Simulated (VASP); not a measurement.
Wanted: the native input for a VASP 6.6.1 run.

```yaml
Task: single point
Functional: PBE
Dispersion: D3(BJ)
Potentials_or_basis: VASP PAW PBE potentials, release 64 (C)
Cutoff: 520 eV
k_mesh: 15 × 15 × 1
Occupations: gaussian, width 0.1 eV
Spin: no spin polarisation
Dipole_correction: yes
Further_INCAR_settings: ALGO = Normal; EDIFF = 1e-06; NBANDS = 11; NELMDL = -8
```

The structure of C lies in POSCAR:

```
C
1.0
    2.4657005786      0.0000000000      0.0000000000
   -1.2328502893      2.1353593392      0.0000000000
    0.0000000000      0.0000000000     17.5000000000
C
2
Direct
    0.3333333333      0.6666666667      0.2571428571
    0.6666666667      0.3333333333      0.2571428571
```

These files were run (other wordings do the same):

INCAR

```
SYSTEM = C
PREC     = Accurate       ! precision mode
ENCUT    = 520            ! plane-wave cutoff, eV
EDIFF    = 1E-6           ! SCF threshold, eV
ISMEAR   = 0              ! smearing method
SIGMA    = 0.1            ! smearing width, eV
LREAL    = .FALSE.        ! projectors in reciprocal space
LASPH    = .TRUE.         ! aspherical terms in the spheres
NELM     = 120            ! most SCF steps
ALGO     = Normal         ! electronic algorithm
ISIF     = 2              ! what is computed and relaxed
LWAVE    = .FALSE.        ! write WAVECAR
LCHARG   = .TRUE.         ! write CHGCAR
LDIPOL   = .TRUE.       
IDIPOL   = 3            
DIPOL    = 0.5 0.5 0.257
GGA      = PE             ! functional
IVDW     = 12             ! dispersion correction
LELF     = .TRUE.         ! ELF
LVHAR    = .TRUE.       
LVACPOTAV= .TRUE.       
NBANDS   = 11             ! bands
GGA_COMPAT= .FALSE.      
NELMDL   = -8
```

KPOINTS

```
regular mesh
0
G
  15 15 1
  0 0 0
```

Potentials or basis: VASP PAW PBE potentials, release 64 (C).

Command:

```console
$ cat potpaw_PBE.64/C/POTCAR > POTCAR
$ mpirun -np 1 vasp_std > vasp.out
```

Results of the run:

* Band gap on the k mesh: zero (filled and empty bands touch)
* Dispersion energy per atom: -0.089 eV

It took 35 s on 1 thread of Intel Xeon 8481C, on a shared host, peak memory 0.2 GiB.
